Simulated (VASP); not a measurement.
# FeNi (P4/mmm) in VASP: single point with r2SCAN

Aim: the single point of FeNi with r2SCAN.

Everything below comes from runs of VASP 6.6.1. Logs are shortened: lines on timing, memory, paths and dates and some standing lists are left out, and cuts for length are marked.

## Step 1: The cell of the first run

The structure is tetragonal, space group P4/mmm (No. 123). Conventional cell: a = 2.538 Å, b = 2.538 Å, c = 3.569 Å, α = 90.00°, β = 90.00°, γ = 90.00°. Within 3.3 Å of Fe (site symmetry 4/mmm) lie 8 Ni at 2.53 Å and 4 Fe at 2.54 Å. Ni (site symmetry 4/mmm) has 8 Fe at 2.53 Å and 4 Ni at 2.54 Å within 3.3 Å.

## Step 2: Single point, r2SCAN, collinear spin, ferromagnetic start (11.50 Å³/atom)

Input file POSCAR:

```
FeNi
1.0
    2.5382085319      0.0000000000      0.0000000000
    0.0000000000      2.5382085319      0.0000000000
    0.0000000000      0.0000000000      3.5687289274
Fe Ni
1 1
Direct
    0.0000000000      0.0000000000      0.0000000000
    0.5000000000      0.5000000000      0.5000000000
```

Input file INCAR.step1:

```
PREC = Accurate
ENCUT = 520
ISMEAR = 0
SIGMA = 0.1
LREAL = False
LASPH = True
NELM = 150
ISPIN = 2
MAGMOM = 3.25 0.85
LMAXMIX = 4
NBANDS = 20
GGA = PE
ALGO = Normal
EDIFF = 1E-4
LWAVE = True
LCHARG = False
```

Input file INCAR.step2:

```
PREC = Accurate
ENCUT = 520
EDIFF = 1E-6
ISMEAR = 0
SIGMA = 0.1
LREAL = False
LASPH = True
NELM = 150
ALGO = Normal
ISIF = 2
LWAVE = False
LCHARG = True
ISPIN = 2
MAGMOM = 3.25 0.85
LORBIT = 11
LMAXMIX = 4
METAGGA = R2SCAN
LMIXTAU = True
LELF = True
LVHAR = True
NBANDS = 20
ISTART = 1
```

Input file KPOINTS:

```
Automatic mesh
0
Gamma
  16 16 12
```

Potentials or basis: VASP PAW PBE potentials, release 64 (Fe, Ni).

Command:

```
> cat potpaw_PBE.64/Fe/POTCAR potpaw_PBE.64/Ni/POTCAR > POTCAR
> cp INCAR.step1 INCAR
> mpirun -np 1 vasp_std > vasp.out
> cp INCAR.step2 INCAR
> mpirun -np 1 vasp_std > vasp.out
```

OUTCAR:

```text
PREC = Accurate
   ENCUT = 520
   EDIFF = 1E-6
   ISMEAR = 0
   LREAL = False
   LASPH = True
   NELM = 150
   ISIF = 2
   ISPIN = 2
   LORBIT = 11
   METAGGA = R2SCAN
   ISTART = 1

 ion  position               nearest neighbor table
   1  0.000  0.000  0.000-   2 2.53   2 2.53   2 2.53   2 2.53   2 2.53   2 2.53   2 2.53   2 2.53

   2  0.500  0.500  0.500-   1 2.53   1 2.53   1 2.53   1 2.53   1 2.53   1 2.53   1 2.53   1 2.53

  LATTYP: Found a simple tetragonal cell.
 ALAT       =     2.5382085319
 C/A-ratio  =     1.4060030461

  Lattice vectors:

 A1 = (   2.5382085319,   0.0000000000,   0.0000000000)
 A2 = (   0.0000000000,   2.5382085319,   0.0000000000)
 A3 = (   0.0000000000,   0.0000000000,   3.5687289274)

Analysis of symmetry for initial positions (statically):
=====================================================================
 Subroutine PRICEL returns:
 Original cell was already a primitive cell.

 Routine SETGRP: Setting up the symmetry group for a
 simple tetragonal supercell.

 Subroutine GETGRP returns: Found 16 space group operations
 (whereof 16 operations were pure point group operations)
 out of a pool of 16 trial point group operations.

The static configuration has the point symmetry D_4h.

Analysis of symmetry for dynamics (positions and initial velocities):
=====================================================================
 Subroutine PRICEL returns:
 Original cell was already a primitive cell.

 Routine SETGRP: Setting up the symmetry group for a
 simple tetragonal supercell.

 Subroutine GETGRP returns: Found 16 space group operations
 (whereof 16 operations were pure point group operations)
 out of a pool of 16 trial point group operations.

The dynamic configuration has the point symmetry D_4h.

Analysis of structural, dynamic, and magnetic symmetry:
=====================================================================
 Subroutine PRICEL returns:
 Original cell was already a primitive cell.

 Routine SETGRP: Setting up the symmetry group for a
 simple tetragonal supercell.

 Subroutine GETGRP returns: Found 16 space group operations
 (whereof 16 operations were pure point group operations)
 out of a pool of 16 trial point group operations.

The overall configuration has the point symmetry D_4h.

 Subroutine INISYM returns: Found 16 space group operations
 (whereof 16 operations are pure point group operations),
 and found     1 'primitive' translations

----------------------------------------------------------------------------------------

                                     Primitive cell

  volume of cell :      22.9915

  direct lattice vectors                    reciprocal lattice vectors
     2.538208532  0.000000000  0.000000000     0.393978661  0.000000000  0.000000000
     0.000000000  2.538208532  0.000000000     0.000000000  0.393978661  0.000000000
     0.000000000  0.000000000  3.568728927     0.000000000  0.000000000  0.280211812

  length of vectors
     2.538208532  2.538208532  3.568728927     0.393978661  0.393978661  0.280211812

  position of ions in fractional coordinates (direct lattice)
     0.000000000  0.000000000  0.000000000
     0.500000000  0.500000000  0.500000000

  ion indices of the primitive-cell ions
   primitive index   ion index
                 1           1
                 2           2

----------------------------------------------------------------------------------------

 KPOINTS: Automatic mesh

Automatic generation of k-mesh.
 Grid dimensions read from file:
 generate k-points for:   16   16   12

 Generating k-lattice:

  Cartesian coordinates                     Fractional coordinates (reciprocal lattice)
     0.024623666  0.000000000  0.000000000     0.062500000  0.000000000  0.000000000
     0.000000000  0.024623666  0.000000000     0.000000000  0.062500000  0.000000000
     0.000000000  0.000000000  0.023350984     0.000000000  0.000000000  0.083333333

  Length of vectors
     0.024623666  0.024623666  0.023350984

  Shift w.r.t. Gamma in fractional coordinates (k-lattice)
     0.000000000  0.000000000  0.000000000

 Subroutine IBZKPT returns following result:
 ===========================================

 Found    315 irreducible k-points:

 Following reciprocal coordinates:
            Coordinates               Weight
  0.000000  0.000000  0.000000      1.000000
  0.062500  0.000000  0.000000      4.000000
  0.125000  0.000000  0.000000      4.000000
  0.187500  0.000000  0.000000      4.000000
  0.250000  0.000000  0.000000      4.000000
  0.312500  0.000000  0.000000      4.000000
[... 16 lines left out ...]
  0.437500  0.125000  0.000000      8.000000
  0.500000  0.125000  0.000000      4.000000
 [... further k-points ...]
   k-points           NKPTS =    315   k-points in BZ     NKDIM =    315   number of bands    NBANDS=     20
   number of dos      NEDOS =    301   number of ions     NIONS =      2
   total plane-waves  NPLWV =  11200
   dimension x,y,z NGX =    20 NGY =   20 NGZ =   28
   dimension x,y,z NGXF=    40 NGYF=   40 NGZF=   56
   ions per type =               1   1
   NGX,Y,Z   is equivalent  to a cutoff of  13.10, 13.10, 13.04 a.u.
   NGXF,Y,Z  is equivalent  to a cutoff of  26.20, 26.20, 26.09 a.u.
 SYSTEM =  unknown system
   PREC   = accura    normal or accurate (medium, high low for compatibility)
   ISTART =      1    job   : 0-new  1-cont  2-samecut
   ICHARG =      0    charge: 1-file 2-atom 10-const
   ISPIN  =      2    spin polarized calculation?
   LNONCOLLINEAR =      F non collinear calculations
   LSORBIT =      F    spin-orbit coupling
   LASPH  =      T    aspherical Exc in radial PAW
   ENCUT  =  520.0 eV  38.22 Ry    6.18 a.u.   4.72  4.72  6.64*2*pi/ulx,y,z
   NELM   =    150;   NELMIN=  2; NELMDL=  0     # of ELM steps
   EDIFF  = 0.1E-05   stopping-criterion for ELM
   LREAL  =      F    real-space projection
   EDIFFG = 0.1E-04   stopping-criterion for IOM
   NSW    =      0    number of steps for IOM
   IBRION =     -1    ionic relax: 0-MD 1-quasi-New 2-CG
   NFREE  =      0    steps in history (QN), initial steepest desc. (CG)
   ISIF   =      2    stress and relaxation
   ISYM   =      2    0-nonsym 1-usesym 2-fastsym
   POTIM  = 0.5000    time-step for ionic-motion
   TEBEG  =    0.0;   TEEND  =   0.0 temperature during run
   PSTRESS=    0.0 pullay stress
   NELECT =      18.0000    total number of electrons
   NUPDOWN=      -1.0000    fix difference up-down
   EMIN   =  10.00;   EMAX   =-10.00  energy-range for DOS
   EFERMI =   0.00;   METHOD = LEGACY
   ISMEAR =     0;   SIGMA  =   0.10  broadening in eV -4-tet -1-fermi 0-gaus
   EFERMI_NEDOS =   21; number of points for ismear=-14 and -15
   IALGO  =     38    algorithm
   IMIX   =      4    mixing-type and parameters
     AMIX     =   0.40;   BMIX     =  1.00
     AMIX_MAG =   1.60;   BMIX_MAG =  1.00
  volume/ion in A,a.u.               =      11.50        77.58
  Fermi-wavevector in a.u.,A,eV,Ry     =   1.508839  2.851293 30.974964  2.276596
  Thomas-Fermi vector in A             =   2.619240
   LORBIT       =     11    0 simple, 1 ext, 2 COOP (PROOUT), +10 PAW based schemes
   METAGGA = R2SCAN    functional components
   LHFCALC =     F    Hartree Fock is set to
   AEXX    =    0.0000 exact exchange contribution
   IVDW    =     0    specifies the selected vdW correction
   LEPSILON=     F    determine dielectric tensor
   LRPA    =     F    only Hartree local field effects (RPA)
 spin polarized calculation
 Gauss-broadening in eV      SIGMA  =   0.10
  energy-cutoff  :      520.00
  volume of cell :       22.99
 maximum number of plane-waves:       637
 NGX is ok and might be reduce to    20

 number of electron      17.9999995 magnetization       3.5467252

 Free energy of the ion-electron system (eV)
  ---------------------------------------------------
  ext. energy  EPLUGINS =         0.00000000
  ---------------------------------------------------
  free energy    TOTEN  =       -26.49826360 eV

  energy without entropy =      -26.49178316  energy(sigma->0) =      -26.49502338

 E-fermi :   7.3896     XC(G=0): -14.1157

 val. band max:        7.3886406019   @ k =   0.5000   0.1250   0.0000
 cond. band min:       7.3929466546   @ k =   0.3750   0.1875   0.1667
 fundamental gap:      0.0043060527
 Fermi energy:         7.3896413933

 spin component 1

 k-point     1 :       0.0000    0.0000    0.0000
  band No.  band energies     occupation
      1      -1.7318      1.00000
      2       1.7003      1.00000
      3       2.3356      1.00000
      4       4.1273      1.00000
      5       4.1273      1.00000
      6       4.2665      1.00000
[... 12 lines left out ...]
     19      34.8760      0.00000
     20      34.8902      0.00000
[... 507 lines left out ...]
 k-point    24 :       0.5000    0.1250    0.0000
  band No.  band energies     occupation
      1       2.7078      1.00000
      2       2.7467      1.00000
      3       2.9998      1.00000
      4       3.3534      1.00000
      5       3.6376      1.00000
      6       3.9200      1.00000
[... 12 lines left out ...]
     19      35.0726      0.00000
     20      35.1633      0.00000

 [... further k-points ...]

 spin component 2

 k-point     1 :       0.0000    0.0000    0.0000
  band No.  band energies     occupation
      1      -2.1492      1.00000
      2       3.4268      1.00000
      3       4.1888      1.00000
      4       6.0493      1.00000
      5       6.0493      1.00000
      6       6.6796      1.00000
[... 12 lines left out ...]
     19      35.5679      0.00000
     20      35.5685      0.00000
[... 507 lines left out ...]
 k-point    24 :       0.5000    0.1250    0.0000
  band No.  band energies     occupation
      1       3.1592      1.00000
      2       3.5230      1.00000
      3       4.6853      1.00000
      4       5.3762      1.00000
      5       5.4198      1.00000
      6       5.8151      1.00000
[... 12 lines left out ...]
     19      35.3196      0.00000
     20      35.3426      0.00000

 [... further k-points ...]
[... 5 lines left out ...]
  --------------------------------------------------------------------------------------
  -------------------------------------------------------------------------------------
  Total       -0.7816736     -0.7816736     -0.7696537      0.0000000      0.0000000      0.0000000
  in kB      -54.4713144    -54.4713144    -53.6337033      0.0000000      0.0000000      0.0000000
  external PRESSURE =     -54.1921107 kB  Pullay stress =       0.0000000 kB

 VOLUME and BASIS-vectors are now :
 -----------------------------------------------------------------------------
  energy-cutoff  :      520.00
  volume of cell :       22.99
      direct lattice vectors                 reciprocal lattice vectors
     2.538208532  0.000000000  0.000000000     0.393978661  0.000000000  0.000000000
     0.000000000  2.538208532  0.000000000     0.000000000  0.393978661  0.000000000
     0.000000000  0.000000000  3.568728927     0.000000000  0.000000000  0.280211812

 POSITION                                       TOTAL-FORCE (eV/Angst)
 -----------------------------------------------------------------------------------
      0.00000      0.00000      0.00000         0.000000      0.000000      0.000000
      1.26910      1.26910      1.78436         0.000000      0.000000      0.000000
 -----------------------------------------------------------------------------------
    total drift:                               -0.000000      0.000000      0.000000

  FREE ENERGIE OF THE ION-ELECTRON SYSTEM (eV)
  ---------------------------------------------------
  free  energy   TOTEN  =       -26.4982636028 eV

  energy  without entropy=      -26.4917831627  energy(sigma->0) =      -26.49502338

 total charge

# of ion       s       p       d       tot
------------------------------------------
    1        0.474   0.520   6.110   7.104
    2        0.525   0.544   8.314   9.383
--------------------------------------------------
tot          0.999   1.064  14.423  16.486

 magnetization (x)

# of ion       s       p       d       tot
------------------------------------------
    1        0.010  -0.045   2.985   2.950
    2       -0.036  -0.103   0.817   0.678
--------------------------------------------------
tot         -0.026  -0.148   3.802   3.628
```

It took 22 min on 1 thread of AMD EPYC (Zen 3), shared host; peak memory 0.3 GiB.

What came out:

```
Free energy                                           : -26.4983 eV
Pressure                                              : -5.4 GPa
Net moment                                            : 3.55 μB per cell
Site moments                                          : Fe +2.95; Ni +0.68 μB
Valence electrons inside the program's atomic spheres : Fe 7.10; Ni 9.38
```

Caveat: the cell stands under tension; the PAW data sets were made with another functional, which shifts forces and pressure a little.
